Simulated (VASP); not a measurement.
# TePt (R-3m) in VASP: further runs, part 2 of 2

VASP 6.6.1. Earlier steps stand in the parts before.

### 5 Single point, PBEsol

This run uses another cell than the first one, of 22.49 Å³/atom.

INCAR

```
SYSTEM = TePt
ALGO = Normal
EDIFF = 1E-6
ENCUT = 520
GGA = PS
ISIF = 2
ISMEAR = 0
LASPH = .True.
LCHARG = .False.
LREAL = .False.
LWAVE = .False.
NBANDS = 24
NELM = 80
PREC = Accurate
SIGMA = 0.1
```

KPOINTS

```
k-points
0
Gamma
  12 12 12
  0 0 0
```

POSCAR

```
TePt
1.0
    1.9819542170      1.1442818007      6.6109067986
   -1.9819542170      1.1442818007      6.6109067986
    0.0000000000     -2.2885636014      6.6109067986
Te Pt
2 2
Direct
    0.5984785785      0.5984785785      0.5984785785
    0.4015214215      0.4015214215      0.4015214215
    0.8698131405      0.8698131405      0.8698131405
    0.1301868595      0.1301868595      0.1301868595
```

Potentials or basis: VASP PAW PBE potentials, release 64 (Te, Pt).

On the command line:

```console
cat potpaw_PBE.64/Te/POTCAR potpaw_PBE.64/Pt/POTCAR > POTCAR
mpirun -np 1 vasp_std > vasp.out
```

OUTCAR:

```text
SYSTEM = TePt
   EDIFF = 1E-6
   ENCUT = 520
   GGA = PS
   ISIF = 2
   ISMEAR = 0
   LASPH = .True.
   LREAL = .False.
   NELM = 80
   PREC = Accurate

 ion  position               nearest neighbor table
   1  0.598  0.598  0.598-   3 2.60   3 2.60   3 2.60   4 3.52   4 3.52   4 3.52   2 3.54   2 3.54
                             2 3.54
   2  0.402  0.402  0.402-   4 2.60   4 2.60   4 2.60   3 3.52   3 3.52   3 3.52   1 3.54   1 3.54
                             1 3.54
   3  0.870  0.870  0.870-   1 2.60   1 2.60   1 2.60   4 2.71   4 2.71   4 2.71   2 3.52   2 3.52
                             2 3.52
   4  0.130  0.130  0.130-   2 2.60   2 2.60   2 2.60   3 2.71   3 2.71   3 2.71   1 3.52   1 3.52
                             1 3.52

  LATTYP: Found a trigonal (rhomboedric) cell.
 ALAT       =     6.9958281895
 COS(alpha) =     0.8394763739

  Lattice vectors:

 A1 = (   1.9819542170,   1.1442818007,   6.6109067986)
 A2 = (  -1.9819542170,   1.1442818007,   6.6109067986)
 A3 = (   0.0000000000,  -2.2885636014,   6.6109067986)

Analysis of symmetry for initial positions (statically):
=====================================================================
 Subroutine PRICEL returns:
 Original cell was already a primitive cell.

 Routine SETGRP: Setting up the symmetry group for a
 trigonal (rhombohedral) supercell.

 Subroutine GETGRP returns: Found 12 space group operations
 (whereof 12 operations were pure point group operations)
 out of a pool of 12 trial point group operations.

The static configuration has the point symmetry D_3d.

Analysis of symmetry for dynamics (positions and initial velocities):
=====================================================================
 Subroutine PRICEL returns:
 Original cell was already a primitive cell.

 Routine SETGRP: Setting up the symmetry group for a
 trigonal (rhombohedral) supercell.

[... 120 lines left out ...]
   NUPDOWN=      -1.0000    fix difference up-down
   EMIN   =  10.00;   EMAX   =-10.00  energy-range for DOS
   EFERMI =   0.00;   METHOD = LEGACY
   ISMEAR =     0;   SIGMA  =   0.10  broadening in eV -4-tet -1-fermi 0-gaus
   EFERMI_NEDOS =   21; number of points for ismear=-14 and -15
   IALGO  =     38    algorithm
   IMIX   =      4    mixing-type and parameters
     AMIX     =   0.40;   BMIX     =  1.00
     AMIX_MAG =   1.60;   BMIX_MAG =  1.00
  volume/ion in A,a.u.               =      22.49       151.77
  Fermi-wavevector in a.u.,A,eV,Ry     =   1.159966  2.192018 18.306921  1.345521
  Thomas-Fermi vector in A             =   2.296553
   LORBIT       =      0    0 simple, 1 ext, 2 COOP (PROOUT), +10 PAW based schemes
   GGA     = PS    functional components
   LHFCALC =     F    Hartree Fock is set to
   AEXX    =    0.0000 exact exchange contribution
   IVDW    =     0    specifies the selected vdW correction
   LEPSILON=     F    determine dielectric tensor
   LRPA    =     F    only Hartree local field effects (RPA)
 non-spin polarized calculation
 Gauss-broadening in eV      SIGMA  =   0.10
  energy-cutoff  :      520.00
  volume of cell :       89.96
 maximum number of plane-waves:      2455
 NGX is ok and might be reduce to    54

 number of electron      31.9999999 magnetization

 Free energy of the ion-electron system (eV)
  ---------------------------------------------------
  ext. energy  EPLUGINS =         0.00000000
  ---------------------------------------------------
  free energy    TOTEN  =       -22.36423473 eV

  energy without entropy =      -22.35642207  energy(sigma->0) =      -22.36032840

 E-fermi :   8.3626     XC(G=0): -11.0827

 val. band max:        8.3494405091   @ k =   0.5000   0.1667   0.1667
 cond. band min:       8.3861280830   @ k =   0.4167   0.4167   0.1667
 fundamental gap:      0.0366875739
 Fermi energy:         8.3626178123

 k-point     1 :       0.0000    0.0000    0.0000
  band No.  band energies     occupation
      1      -5.0052      2.00000
      2      -3.3810      2.00000
      3       1.4947      2.00000
      4       2.8485      2.00000
      5       2.8485      2.00000
      6       3.5359      2.00000
[... 637 lines left out ...]
     23      16.0111      0.00000
     24      17.6044      0.00000

 [... further k-points ...]
[... 5 lines left out ...]
  --------------------------------------------------------------------------------------
  -------------------------------------------------------------------------------------
  Total       -0.0904167     -0.0904167     -0.0710799      0.0000000      0.0000000      0.0000000
  in kB       -1.6103509     -1.6103509     -1.2659548      0.0000000      0.0000000      0.0000000
  external PRESSURE =      -1.4955522 kB  Pullay stress =       0.0000000 kB

 VOLUME and BASIS-vectors are now :
 -----------------------------------------------------------------------------
  energy-cutoff  :      520.00
  volume of cell :       89.96
      direct lattice vectors                 reciprocal lattice vectors
     1.981954217  1.144281801  6.610906799     0.252276261  0.145651767  0.050421726
    -1.981954217  1.144281801  6.610906799    -0.252276261  0.145651767  0.050421726
     0.000000000 -2.288563601  6.610906799     0.000000000 -0.291303535  0.050421726

 POSITION                                       TOTAL-FORCE (eV/Angst)
 -----------------------------------------------------------------------------------
      0.00000      0.00000     11.86946         0.000000     -0.000000     -0.008035
      0.00000      0.00000      7.96326         0.000000      0.000000      0.008035
      0.00000      0.00000     17.25076         0.000000      0.000000     -0.001481
      0.00000      0.00000      2.58196         0.000000      0.000000      0.001481
 -----------------------------------------------------------------------------------
    total drift:                                0.000000      0.000000      0.000000

  FREE ENERGIE OF THE ION-ELECTRON SYSTEM (eV)
  ---------------------------------------------------
  free  energy   TOTEN  =       -22.3642347320 eV

  energy  without entropy=      -22.3564220683  energy(sigma->0) =      -22.36032840
```

stdout:

```text
POSCAR found type information on POSCAR TePt
 POSCAR found :  2 types and       4 ions
 scaLAPACK will be used
 -----------------------------------------------------------------------------
|                                                                             |
|                                                                             |
|     You enforced a specific xc type in the INCAR file but a different       |
|     I HOPE YOU KNOW WHAT YOU ARE DOING!                                     |
|                                                                             |
 -----------------------------------------------------------------------------

 LDA part: xc-table for (Slater+PW92), standard interpolation
 POSCAR, INCAR and KPOINTS ok, starting setup
 FFT: planning ... GRIDC
 FFT: planning ... GRID_SOFT
 FFT: planning ... GRID
 WAVECAR not read
 entering main loop
```

Run time: 38 min. Hardware: 1 thread of Intel Xeon 8259CL, shared host; peak memory 0.65 GiB.

Results:

```
Free energy            : -22.3642 eV
Pressure               : -0.1 GPa
Largest force          : 0.008 eV/Å
Band gap on the k mesh : zero (bands 16 and 17 overlap by 2.61 eV)
```

Forces on the atoms (eV/Å):
```
Te   0.000  0.000 -0.008
Te   0.000  0.000  0.008
Pt   0.000  0.000 -0.001
Pt   0.000  0.000  0.001
```

Caveat: the PAW data sets were made with another functional, which shifts forces and pressure a little; spin-orbit coupling is left out, which moves the levels of the heavy elements.

### 6 Overview

| cell | gap on the mesh (eV) | pressure (GPa) | largest force (eV/Å) |
| --- | --- | --- | --- |
| a = 7.287 Å, angles 31.8°, 4 atoms, atomic positions A | none | -2.8 | 0.01 |
| a = 6.749 Å, angles 33.8°, 4 atoms, atomic positions B | none | 5.2 | 0.01 |
| a = 6.871 Å, angles 33.3°, 4 atoms, atomic positions C | none | 2.1 | 0.01 |
| a = 6.996 Å, angles 32.9°, 4 atoms, atomic positions D | none | -0.1 | 0.01 |

Alike in all rows: task single point; level PBEsol; potentials or basis VASP PAW PBE potentials, release 64 (Te, Pt); no spin polarisation; k mesh 12 × 12 × 12; cutoff (eV) 520; smearing gaussian 0.1 eV.

Caveats: the PAW data sets were made with another functional, which shifts forces and pressure a little; spin-orbit coupling is left out, which moves the levels of the heavy elements; the cell stands under pressure (at least some runs).

Total energies depend on the potentials used, so only differences within one code and one set of settings carry meaning.

The gap in the log of VASP goes by the Fermi energy; the results here count the filled bands.